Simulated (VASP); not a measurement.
Input of a VASP 6.6.1 run:

INCAR

```
ALGO = Normal
EDIFF = 1E-7
EDIFFG = -0.005
ENCUT = 500
GGA = PE
GGA_COMPAT = F
IBRION = 2
ISIF = 3
ISMEAR = -1
LASPH = T
LCHARG = F
LREAL = F
LWAVE = F
NELM = 120
NELMIN = 4
NSW = 70
PREC = Accurate
SIGMA = 0.05
```

The input KPOINTS:

```
k-points
0
Gamma
  11 11 11
```

Contents of POSCAR:

```
Al2Pt
1.0
    0.0000000000      2.9550000000      2.9550000000
    2.9550000000      0.0000000000      2.9550000000
    2.9550000000      2.9550000000      0.0000000000
Al Pt
2 1
Direct
    0.2500000000      0.2500000000      0.2500000000
    0.7500000000      0.7500000000      0.7500000000
    0.0000000000      0.0000000000      0.0000000000
```

Potentials or basis: VASP PAW PBE potentials, release 64 (Al, Pt).

Launch:

```bash
$ cat potpaw_PBE.64/Al/POTCAR potpaw_PBE.64/Pt/POTCAR > POTCAR
$ mpirun -np 1 vasp_std > vasp.out
```

**Question.** Predict the band gap on the k mesh.

**Answer.** Zero (bands 8 and 9 overlap by 5.28 eV).

**Question.** Predict the space group after relaxing (to 0.1 Å).

**Answer.** Fm-3m (No. 225).

**Question.** Predict the relaxed cell.

**Answer.** a = 4.203 Å, b = 4.203 Å, c = 4.203 Å, α = 60.00°, β = 60.00°, γ = 60.00°.

**Question.** Predict the relaxed volume.

**Answer.** 17.50 Å³/atom.

Step by step:
| step | energy change (eV) | largest force (eV/Å) | pressure (GPa) | volume (Å³) |
| --- | --- | --- | --- | --- |
| 1 | 0.0000 | 0.0000 | 2.35 | 51.61 |
| 2 | 0.0009 | 0.0000 | -2.33 | 53.51 |
| 3 | -0.0065 | 0.0000 | 0.01 | 52.51 |

Caveat: spin-orbit coupling is left out, which moves the levels of the heavy elements. PBE usually gives volumes a little too large and moduli too small.

The PBE cell relaxation behind this (3 atoms in its input) took 57 s (wall time) on one MPI rank of AMD EPYC 7R13 (Zen 3). The host was shared with other jobs, which can slow a run.
